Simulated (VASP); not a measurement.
Set up this calculation in VASP 6.6.1, as the native input.

| Item | Value |
| --- | --- |
| Task | single point |
| Functional | PBEsol |
| Potentials or basis | VASP PAW PBE potentials, release 64 (Ca_sv) |
| Cutoff | 500 eV |
| k mesh | 8 × 8 × 4 |
| Occupations | fermi-dirac, width 0.0272 eV |
| Spin | no spin polarisation |
| Dipole correction | no |
| Further INCAR settings | ALGO = Normal; EDIFF = 1e-06; NBANDS = 17 |

The structure of Ca lies in POSCAR:

```
Ca
1.0
    3.9800000000      0.0000000000      0.0000000000
   -1.9900000000      3.4467811071      0.0000000000
    0.0000000000      0.0000000000      6.5200000000
Ca
2
Direct
    0.3333333333      0.6666666667      0.2500000000
    0.6666666667      0.3333333333      0.7500000000
```

This isn't the form of Ca at room conditions, which is fcc.

One way to write it, as run:

INCAR

```
  PREC = Accurate
  ENCUT = 500
  EDIFF = 1E-6
  ISMEAR = -1
  SIGMA = 0.0272
  LREAL = F
  LASPH = T
  NELM = 120
  ALGO = Normal
  ISIF = 2
  LWAVE = F
  LCHARG = T
  GGA = PS
  LELF = T
  LVHAR = T
  NBANDS = 17
  GGA_COMPAT = F
```

KPOINTS

```
Automatic mesh
0
Gamma
  8 8 4
```

Potentials or basis: VASP PAW PBE potentials, release 64 (Ca_sv).

Run with:

```console
$ cat potpaw_PBE.64/Ca_sv/POTCAR > POTCAR
$ mpirun -np 1 vasp_std > vasp.out
```

It gave:

The pressure is -1.4 GPa and the band gap on the k mesh is zero (bands 10 and 11 overlap by 0.51 eV).

Caveat: the PAW data sets were made with another functional, which shifts forces and pressure a little.

It took 39 s on 1 thread of Intel(R) Xeon(R) Processor (Emerald Rapids), with other jobs on the host, peak memory 0.2 GiB.
